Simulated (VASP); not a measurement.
A run of VASP 6.6.1 is set up as follows.

The input INCAR:

```
PREC = Accurate
ENCUT = 520
EDIFF = 1E-6
ISMEAR = -1
SIGMA = 0.01
LREAL = Auto
LASPH = T
NELM = 120
ALGO = Normal
ISIF = 2
LWAVE = F
LCHARG = T
GGA = PE
LELF = T
LVHAR = T
NBANDS = 488
GGA_COMPAT = F
```

Contents of KPOINTS:

```
regular mesh
0
Gamma
  1 1 1
```

File POSCAR:

```
Zn48CO48
1.0
    9.8397449800      5.6809794100      0.0000000000
   -9.8397449800      5.6809794100      0.0000000000
    0.0000000000      0.0000000000     10.5880969600
Zn O C
48 48 1
Direct
   -0.0037612260      0.1614440718      0.2558064976
    0.1603429942     -0.0040537461      0.2516382321
    0.3289393517      0.3285039746      0.2520926102
    0.0336760709      0.3336817119      0.0162081062
    0.1647444494      0.1603716735      0.0020954663
    0.3138130338     -0.0212309137      0.0044160910
   -0.0001813654      0.1678517496      0.7488427835
    0.1626315110     -0.0012975343      0.7490687921
    0.3320189069      0.3321119987      0.7504535546
   -0.0015763257      0.3311425615      0.5020918320
    0.1644452798      0.1645740433      0.5012518321
    0.3256788310     -0.0054322910      0.4989512299
    0.0078767642      0.6749440524      0.2624337509
    0.1659449002      0.4972910892      0.2565791577
    0.3326716144      0.8293341814      0.2525350882
   -0.0020415309      0.8342066663     -0.0006796311
    0.1880777034      0.6697490282      0.0047067948
    0.3414072609      0.4991324868      0.0016034987
    0.0017321584      0.6678268604      0.7489283513
    0.1669879372      0.4997840622      0.7495595318
    0.3318545368      0.8337569753      0.7485073125
   -0.0043074764      0.8336889368      0.5042609659
    0.1673437644      0.6647456798      0.5034611054
    0.3316562732      0.4967593327      0.5013418389
    0.4900767055      0.1583718690      0.2527390909
    0.6631120519     -0.0041908114      0.2524501816
    0.8256471679      0.3245932270      0.2576024767
    0.4799222779      0.3083134605      0.0008630446
    0.6386085533      0.1508583108      0.0076177995
    0.8351818316      0.0069078249      0.0038171165
    0.4898388784      0.1599980130      0.7528613527
    0.6655169829      0.0004841987      0.7508353985
    0.8259819787      0.3339338606      0.7174972074
    0.4946194740      0.3278293790      0.5002984030
    0.6567487174      0.1590822627      0.5005310227
    0.8302439254     -0.0005602283      0.5011212138
    0.4950928214      0.6626885267      0.2491490218
    0.6590466706      0.4929890133      0.2504655945
    0.8307086054      0.8311284334      0.2499764604
    0.5072227323      0.8365052500     -0.0005026399
    0.6715305567      0.6861263618      0.0045715486
    0.9055358248      0.5385804812      0.0373859440
    0.4963355164      0.6680424055      0.7477967977
    0.6664721415      0.5089948895      0.7104425874
    0.8324815968      0.8382447543      0.7500926777
    0.4966112715      0.8313975903      0.5010543462
    0.6629737066      0.6707440299      0.4916613457
    0.8327947399      0.5014739580      0.4904919193
   -0.0021597961      0.1658829736      0.4428421857
    0.1609092956     -0.0026147595      0.4396934612
    0.3308008932      0.3305878795      0.4406002342
   -0.0053605735      0.3306173412      0.1933566540
    0.1615918919      0.1631660181      0.1903529981
    0.3247505587     -0.0086408053      0.1923607243
    0.0010861630      0.1684444638      0.9386799193
    0.1612314429     -0.0030050290      0.9377193123
    0.3283250435      0.3281034930      0.9401283382
   -0.0045510213      0.3344775823      0.6950532308
    0.1654588983      0.1670885137      0.6902164787
    0.3265603146     -0.0036256817      0.6870717210
    0.0017260523      0.6690727176      0.4465893180
    0.1637951928      0.4965786142      0.4434666605
    0.3305423962      0.8305751724      0.4400957054
   -0.0049785299      0.8281276143      0.1880858295
    0.1640574588      0.6611629234      0.1918786735
    0.3290246302      0.4948150042      0.1894750310
    0.0292572552      0.6831420879      0.9370577203
    0.1709207646      0.4982069906      0.9396902047
    0.3417067542      0.8317442511      0.9369204908
   -0.0048620918      0.8312627282      0.6924033684
    0.1665416376      0.6648313809      0.6911224017
    0.3325920299      0.4984203113      0.6906348731
    0.4935266340      0.1621733310      0.4407799643
    0.6632146646     -0.0023944557      0.4406045787
    0.8279586594      0.3283426622      0.4466767747
    0.4932871489      0.3257413432      0.1911818533
    0.6607558939      0.1629089467      0.1921169600
    0.8304183259     -0.0017385050      0.1914543291
    0.4737789528      0.1376113990      0.9391437420
    0.6713252423      0.0087603066      0.9404725927
    0.7493817629      0.3693836016      0.9506911429
    0.5008534523      0.3334199463      0.6920762086
    0.6595642232      0.1651717354      0.6925815874
    0.8324867418      0.0039565292      0.6899050913
    0.4938291621      0.6645520826      0.4373098412
    0.6618831746      0.4985771130      0.4416183586
    0.8318522900      0.8344505280      0.4379787055
    0.4985045380      0.8304578566      0.1879014716
    0.6632916408      0.6614156776      0.1891087707
    0.8366484155      0.5001223158      0.2052212979
    0.5022617498      0.6661811403      0.9378044079
    0.7339893811      0.5542365518      0.9258366293
    0.8367367361      0.8427499001      0.9394488960
    0.4994705340      0.8355249751      0.6898390738
    0.6652671647      0.6754935476      0.6833661448
    0.8344290395      0.5047829961      0.6832575322
    0.6711180311      0.4249082965     -0.0514455055
```

Potentials or basis: VASP PAW PBE potentials, release 64 (Zn, O, C).

The run is started by

```sh
$ cat potpaw_PBE.64/Zn/POTCAR potpaw_PBE.64/O/POTCAR potpaw_PBE.64/C/POTCAR > POTCAR
$ mpirun -np 1 vasp_gam > vasp.out
```

(1) What does it give for the largest force?

(2) What does it give for the band gap on the k mesh?

(3) Predict the pressure.

Answers

(1) 0.397 eV/Å.

(2) 1.97 eV.

(3) 3.6 GPa.

Caveat: the k points lie up to 0.64 Å⁻¹ apart.

Time and hardware: the PBE single point behind this (97 atoms in its input) took 22 min on one MPI rank of Intel Xeon Platinum 8559C (Emerald Rapids). The host was shared, so the time is rough.
